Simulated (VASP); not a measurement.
A run of VASP 6.6.1 is set up as follows.

File INCAR:

```
AGGAC = 1.0
AGGAX = 1.0
ALDAC = 0.0
ALDAX = 1.0
ALGO = Normal
EDIFF = 1E-6
ENCUT = 500
GGA = B5
GGA_COMPAT = False
ISIF = 2
ISMEAR = -1
LASPH = True
LCHARG = False
LREAL = False
LWAVE = False
NBANDS = 44
NELM = 120
PREC = Accurate
SIGMA = 0.1
```

File KPOINTS:

```
k-points
0
Gamma
  6 6 6
```

POSCAR

```
Ti3TeSe3Cl
1.0
    3.8516385800      2.2237465900      3.6282104900
   -3.8516385800      2.2237465900      3.6282104900
    0.0000000000     -4.4474931900      3.6282104900
Te Cl Se Ti
1 1 3 3
Direct
    0.2500000000      0.2500000000      0.2500000000
    0.5705000000      0.5705000000      0.5705000000
    0.9743700000      0.4656200000      0.9743700000
    0.9743700000      0.9743700000      0.4656200000
    0.4656200000      0.9743700000      0.9743700000
    0.7698400000      0.1981100000      0.7698400000
    0.7698400000      0.7698400000      0.1981100000
    0.1981100000      0.7698400000      0.7698400000
```

Potentials or basis: VASP PAW PBE potentials, release 64 (Te, Cl, Se, Ti_sv).

Command:

```bash
$ cat potpaw_PBE.64/Te/POTCAR potpaw_PBE.64/Cl/POTCAR potpaw_PBE.64/Se/POTCAR potpaw_PBE.64/Ti_sv/POTCAR > POTCAR
$ mpirun -np 1 vasp_std > vasp.out
```

What does it give for the pressure?

13.2 GPa.

What does it give for the band gap on the k mesh?

Zero (an odd number of electrons rules out a gap without spin polarisation).

Stress tensor (GPa, compression positive):
```
11.55  0.00  0.00
 0.00 11.55  0.00
 0.00  0.00 16.35
```

Caveat: the cell stands under pressure; the PAW data sets were made with another functional, which shifts forces and pressure a little; spin-orbit coupling is left out, which moves the levels of the heavy elements; an odd number of electrons without spin polarisation forces a metal; a magnetic or distorted state may lie lower; semilocal functionals often make such compounds metallic where correlation or magnetic order opens a gap, which also shifts bond lengths.

Run time: the BLYP single point behind this (8 atoms in its input) took 5.9 min of wall time on one MPI rank of Intel Xeon 8481C. The host was shared with other jobs.
